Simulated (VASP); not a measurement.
# C in VASP: single point with PBE+D3(BJ)

Aim: the single point of C with PBE+D3(BJ).

Everything below comes from runs of VASP 6.6.1. Logs are shortened: lines on timing, memory, paths and dates and some standing lists are left out, and cuts for length are marked.

**1. The cell of the first run**

The cell holds a slab with vacuum, 4 atoms: a = 2.460 Å, b = 2.460 Å, c = 20.367 Å, α = 90.00°, β = 90.00°, γ = 120.00°.

**2. Single point, PBE+D3(BJ)**

The input, INCAR:

```
SYSTEM = C
ALGO = Normal ; DIPOL = 0.5 0.5 0.500
EDIFF = 1E-6 ; ENCUT = 520
GGA = PE ; GGA_COMPAT = .FALSE.
IDIPOL = 3 ; ISIF = 2
ISMEAR = 0 ; IVDW = 12
LASPH = .TRUE. ; LCHARG = .TRUE.
LDIPOL = .TRUE. ; LELF = .TRUE.
LREAL = .FALSE. ; LVACPOTAV = .TRUE.
LVHAR = .TRUE. ; LWAVE = .FALSE.
NBANDS = 16 ; NELM = 120
NELMDL = -8 ; PREC = Accurate
SIGMA = 0.05
```

The input, KPOINTS:

```
k-points
0
G
  48 48 1
  0 0 0
```

The input, POSCAR:

```
C
1.0
    2.4599989200      0.0000000000      0.0000000000
   -1.2299994600      2.1304215600      0.0000000000
    0.0000000000      0.0000000000     20.3673001571
C
4
Direct
    0.0000000000      0.0000000000      0.4173803001
    0.6666666668      0.3333333332      0.4173724086
    0.6666666668      0.3333333332      0.5826275919
    0.3333333332      0.6666666664      0.5826196994
```

Potentials or basis: VASP PAW PBE potentials, release 64 (C).

Started as:

```console
$ cat potpaw_PBE.64/C/POTCAR > POTCAR
$ mpirun -np 1 vasp_std > vasp.out
```

OUTCAR:

```text
SYSTEM = C
   EDIFF = 1E-6
   ENCUT = 520
   GGA = PE
   ISIF = 2
   ISMEAR = 0
   IVDW = 12
   LASPH = .TRUE.
   LREAL = .FALSE.
   NELM = 120
   NELMDL = -8
   PREC = Accurate
 IVDW          = 12

 ion  position               nearest neighbor table
   1  0.000  0.000  0.417-   2 1.42   2 1.42   2 1.42
   2  0.667  0.333  0.417-   1 1.42   1 1.42   1 1.42
   3  0.667  0.333  0.583-   4 1.42   4 1.42   4 1.42
   4  0.333  0.667  0.583-   3 1.42   3 1.42   3 1.42

  LATTYP: Found a hexagonal cell.
 ALAT       =     2.4599989200
 C/A-ratio  =     8.2793939426

  Lattice vectors:

 A1 = (   2.4599989200,   0.0000000000,   0.0000000000)
 A2 = (  -1.2299994600,   2.1304215600,   0.0000000000)
 A3 = (   0.0000000000,   0.0000000000,  20.3673001571)

Analysis of symmetry for initial positions (statically):
=====================================================================
 Subroutine PRICEL returns:
 Original cell was already a primitive cell.

 Routine SETGRP: Setting up the symmetry group for a
 hexagonal supercell.

 Subroutine GETGRP returns: Found 12 space group operations
 (whereof  6 operations were pure point group operations)
 out of a pool of 24 trial point group operations.

The static configuration has the point symmetry C_3v.
 The point group associated with its full space group is D_3d.

Analysis of symmetry for dynamics (positions and initial velocities):
=====================================================================
 Subroutine PRICEL returns:
 Original cell was already a primitive cell.

 Routine SETGRP: Setting up the symmetry group for a
 hexagonal supercell.

 Subroutine GETGRP returns: Found 12 space group operations
 (whereof  6 operations were pure point group operations)
 out of a pool of 24 trial point group operations.

The dynamic configuration has the point symmetry C_3v.
 The point group associated with its full space group is D_3d.

 Subroutine INISYM returns: Found 12 space group operations
 (whereof  6 operations are pure point group operations),
 and found     1 'primitive' translations

----------------------------------------------------------------------------------------

                                     Primitive cell

  volume of cell :     106.7417

  direct lattice vectors                    reciprocal lattice vectors
     2.459998920  0.000000000  0.000000000     0.406504244  0.234695334  0.000000000
    -1.229999460  2.130421560  0.000000000     0.000000000  0.469390668  0.000000000
     0.000000000  0.000000000 20.367300157     0.000000000  0.000000000  0.049098309

  length of vectors
     2.459998920  2.459998922 20.367300157     0.469390669  0.469390668  0.049098309

  position of ions in fractional coordinates (direct lattice)
     0.000000000  0.000000000  0.417380300
     0.666666667  0.333333333  0.417372409
     0.666666667  0.333333333  0.582627592
     0.333333333  0.666666666  0.582619699

  ion indices of the primitive-cell ions
   primitive index   ion index
                 1           1
                 2           2
                 3           3
                 4           4

----------------------------------------------------------------------------------------

 KPOINTS: k-points

Automatic generation of k-mesh.
 Grid dimensions read from file:
 generate k-points for:   48   48    1

 Generating k-lattice:

  Cartesian coordinates                     Fractional coordinates (reciprocal lattice)
     0.008468838  0.004889486  0.000000000     0.020833333  0.000000000  0.000000000
     0.000000000  0.009778972  0.000000000     0.000000000  0.020833333  0.000000000
     0.000000000  0.000000000  0.049098309     0.000000000  0.000000000  1.000000000

  Length of vectors
     0.009778972  0.009778972  0.049098309

  Shift w.r.t. Gamma in fractional coordinates (k-lattice)
     0.000000000  0.000000000  0.000000000

 Subroutine IBZKPT returns following result:
 ===========================================

 Found    217 irreducible k-points:

 Following reciprocal coordinates:
            Coordinates               Weight
  0.000000  0.000000  0.000000      1.000000
  0.020833 -0.000000  0.000000      6.000000
  0.041667  0.000000  0.000000      6.000000
  0.062500  0.000000  0.000000      6.000000
  0.083333  0.000000  0.000000      6.000000
  0.104167  0.000000  0.000000      6.000000
[... 16 lines left out ...]
  0.458333  0.000000  0.000000      6.000000
  0.479167  0.000000  0.000000      6.000000
 [... further k-points ...]
   k-points           NKPTS =    217   k-points in BZ     NKDIM =    217   number of bands    NBANDS=     16
   number of dos      NEDOS =    301   number of ions     NIONS =      4
   total plane-waves  NPLWV =  51840
   dimension x,y,z NGX =    18 NGY =   18 NGZ =  160
   dimension x,y,z NGXF=    36 NGYF=   36 NGZF=  320
   ions per type =               4
   NGX,Y,Z   is equivalent  to a cutoff of  12.16, 12.16, 13.06 a.u.
   NGXF,Y,Z  is equivalent  to a cutoff of  24.33, 24.33, 26.12 a.u.
 SYSTEM =  C
   PREC   = accura    normal or accurate (medium, high low for compatibility)
   ISTART =      0    job   : 0-new  1-cont  2-samecut
   ICHARG =      2    charge: 1-file 2-atom 10-const
   ISPIN  =      1    spin polarized calculation?
   LNONCOLLINEAR =      F non collinear calculations
   LSORBIT =      F    spin-orbit coupling
   LASPH  =      T    aspherical Exc in radial PAW
   ENCUT  =  520.0 eV  38.22 Ry    6.18 a.u.   4.57  4.57 37.87*2*pi/ulx,y,z
   NELM   =    120;   NELMIN=  2; NELMDL= -8     # of ELM steps
   EDIFF  = 0.1E-05   stopping-criterion for ELM
   LREAL  =      F    real-space projection
[... 7 lines left out ...]
   TEBEG  =    0.0;   TEEND  =   0.0 temperature during run
   PSTRESS=    0.0 pullay stress
   NELECT =      16.0000    total number of electrons
   NUPDOWN=      -1.0000    fix difference up-down
   EMIN   =  10.00;   EMAX   =-10.00  energy-range for DOS
   EFERMI =   0.00;   METHOD = LEGACY
   ISMEAR =     0;   SIGMA  =   0.05  broadening in eV -4-tet -1-fermi 0-gaus
   EFERMI_NEDOS =   21; number of points for ismear=-14 and -15
   IALGO  =     38    algorithm
   IMIX   =      4    mixing-type and parameters
     AMIX     =   0.40;   BMIX     =  1.00
     AMIX_MAG =   1.60;   BMIX_MAG =  1.00
  volume/ion in A,a.u.               =      26.69       180.08
  Fermi-wavevector in a.u.,A,eV,Ry     =   0.869635  1.643371 10.289603  0.756264
  Thomas-Fermi vector in A             =   1.988485
   LORBIT       =      0    0 simple, 1 ext, 2 COOP (PROOUT), +10 PAW based schemes
   GGA     = PE    functional components
   LHFCALC =     F    Hartree Fock is set to
   AEXX    =    0.0000 exact exchange contribution
   IVDW    =    12    specifies the selected vdW correction
   LEPSILON=     F    determine dielectric tensor
   LRPA    =     F    only Hartree local field effects (RPA)
 non-spin polarized calculation
 Gauss-broadening in eV      SIGMA  =   0.05
  energy-cutoff  :      520.00
  volume of cell :      106.74
 maximum number of plane-waves:      2922
   NGX =  9   NGY =  9   NGZ = 75

 number of electron      15.9999994 magnetization

 dipolmoment           0.000000      0.000000     -0.000000 electrons x Angstroem

 Free energy of the ion-electron system (eV)
  ---------------------------------------------------
  ext. energy  EPLUGINS =         0.00000000
  ---------------------------------------------------
  free energy    TOTEN  =       -36.87405233 eV

  energy without entropy =      -36.87400336  energy(sigma->0) =      -36.87402784

 E-fermi :  -1.2975     XC(G=0):  -3.8301

 val. band max:       -1.2974754575   @ k =   0.3333   0.3333   0.0000
 cond. band min:      -1.0707675779   @ k =   0.3333   0.3125   0.0000
 fundamental gap:      0.2267078797
 Fermi energy:        -1.2974754495

 k-point     1 :       0.0000    0.0000    0.0000
  band No.  band energies     occupation
      1     -20.9363      2.00000
      2     -20.7899      2.00000
      3      -9.4177      2.00000
      4      -8.4614      2.00000
      5      -4.3250      2.00000
      6      -4.3250      2.00000
[... 8 lines left out ...]
     15       7.0618      0.00000
     16       7.1158      0.00000

 k-point     2 :       0.0208   -0.0000    0.0000
  band No.  band energies     occupation
      1     -20.9260      2.00000
      2     -20.7796      2.00000
      3      -9.4052      2.00000
      4      -8.4493      2.00000
      5      -4.3682      2.00000
      6      -4.3588      2.00000
[... 8 lines left out ...]
     15       7.0628      0.00000
     16       7.1349      0.00000

 k-point     3 :       0.0417    0.0000    0.0000
  band No.  band energies     occupation
      1     -20.8949      2.00000
      2     -20.7488      2.00000
      3      -9.3677      2.00000
      4      -8.4130      2.00000
      5      -4.4958      2.00000
      6      -4.4848      2.00000
[... 8 lines left out ...]
     15       7.0710      0.00000
     16       7.1167      0.00000

 k-point     4 :       0.0625    0.0000    0.0000
  band No.  band energies     occupation
      1     -20.8432      2.00000
      2     -20.6975      2.00000
      3      -9.3053      2.00000
      4      -8.3525      2.00000
      5      -4.7028      2.00000
      6      -4.6895      2.00000
[... 8 lines left out ...]
     15       7.0866      0.00000
     16       7.1466      0.00000
[... 324 lines left out ...]
 k-point    22 :       0.4375    0.0000    0.0000
  band No.  band energies     occupation
      1     -16.5330      2.00000
      2     -16.4281      2.00000
      3     -13.5758      2.00000
      4     -13.4949      2.00000
      5      -7.6417      2.00000
      6      -7.6154      2.00000
[... 8 lines left out ...]
     15       9.4831      0.00000
     16      10.5242      0.00000

 k-point    23 :       0.4583    0.0000    0.0000
  band No.  band energies     occupation
      1     -16.1488      2.00000
      2     -16.0514      2.00000
      3     -14.0319      2.00000
      4     -13.9521      2.00000
      5      -7.6928      2.00000
      6      -7.6664      2.00000
[... 8 lines left out ...]
     15      10.0854      0.00000
     16      11.0075      0.00000

 k-point    24 :       0.4792    0.0000    0.0000
  band No.  band energies     occupation
      1     -15.7984      2.00000
      2     -15.7172      2.00000
      3     -14.4144      2.00000
      4     -14.3461      2.00000
      5      -7.7236      2.00000
      6      -7.6971      2.00000
[... 8 lines left out ...]
     15      10.5848      0.00000
     16      10.7074      0.00000

 [... further k-points ...]

------------------------ aborting loop because EDIFF is reached ----------------------------------------

 Edisp (eV)   -0.47848

 E8    (eV) :    -0.1431

  FORCE on cell =-STRESS in cart. coord.  units (eV):
  Direction    XX          YY          ZZ          XY          YZ          ZX
  --------------------------------------------------------------------------------------
  -------------------------------------------------------------------------------------
  Total       0.76937     0.76937     0.02349     0.00000     0.00000     0.00000
  in kB      11.54815    11.54815     0.35262     0.00000     0.00000     0.00000
  external pressure =        7.82 kB  Pullay stress =        0.00 kB

 VOLUME and BASIS-vectors are now :
 -----------------------------------------------------------------------------
  energy-cutoff  :      520.00
  volume of cell :      106.74
      direct lattice vectors                 reciprocal lattice vectors
     2.459998920  0.000000000  0.000000000     0.406504244  0.234695334  0.000000000
    -1.229999460  2.130421560  0.000000000     0.000000000  0.469390668  0.000000000
     0.000000000  0.000000000 20.367300157     0.000000000  0.000000000  0.049098309

 POSITION                                       TOTAL-FORCE (eV/Angst)
 -----------------------------------------------------------------------------------
      0.00000      0.00000      8.50091         0.000000     -0.000000     -0.016169
      1.23000      0.71014      8.50075         0.000000     -0.000000      0.002411
      1.23000      0.71014     11.86655         0.000000      0.000000     -0.002411
      0.00000      1.42028     11.86639        -0.000000      0.000000      0.016169
 -----------------------------------------------------------------------------------
    total drift:                               -0.000000      0.000000     -0.000000

  FREE ENERGIE OF THE ION-ELECTRON SYSTEM (eV)
  ---------------------------------------------------
  free  energy   TOTEN  =       -37.3525342648 eV

  energy  without entropy=      -37.3524852900  energy(sigma->0) =      -37.35250978

 vacuum level on the upper side and lower side of the slab         2.962         2.962
```

Wall time 11 min (1 thread of Intel Xeon 8259CL, shared host); peak memory 0.41 GiB.

Results:

* Free energy: -37.3525 eV
* Largest force: 0.016 eV/Å
* Band gap on the k mesh: zero (filled and empty bands touch)
* Dispersion energy per atom: -0.120 eV

Forces in eV/Å, atoms in the order of the input:
```
C    0.000  0.000 -0.016
C    0.000  0.000  0.002
C    0.000  0.000 -0.002
C    0.000  0.000  0.016
```

Levels at points of the mesh, in eV from the Fermi level:
```
           k point  band 4  band 5  band 6  band 7  band 8  band 9  band 10  band 11  band 12  band 13
(0.00, 0.00, 0.00)   -7.16   -3.03   -3.03   -3.02   -3.02    3.41     3.80     4.52     5.67     6.05
(0.50, 0.00, 0.00)  -13.25   -6.44   -6.41   -2.56   -2.21    1.54     1.89     7.36     7.55    11.21
```

The gap in the log of VASP goes by the Fermi energy; the results here count the filled bands.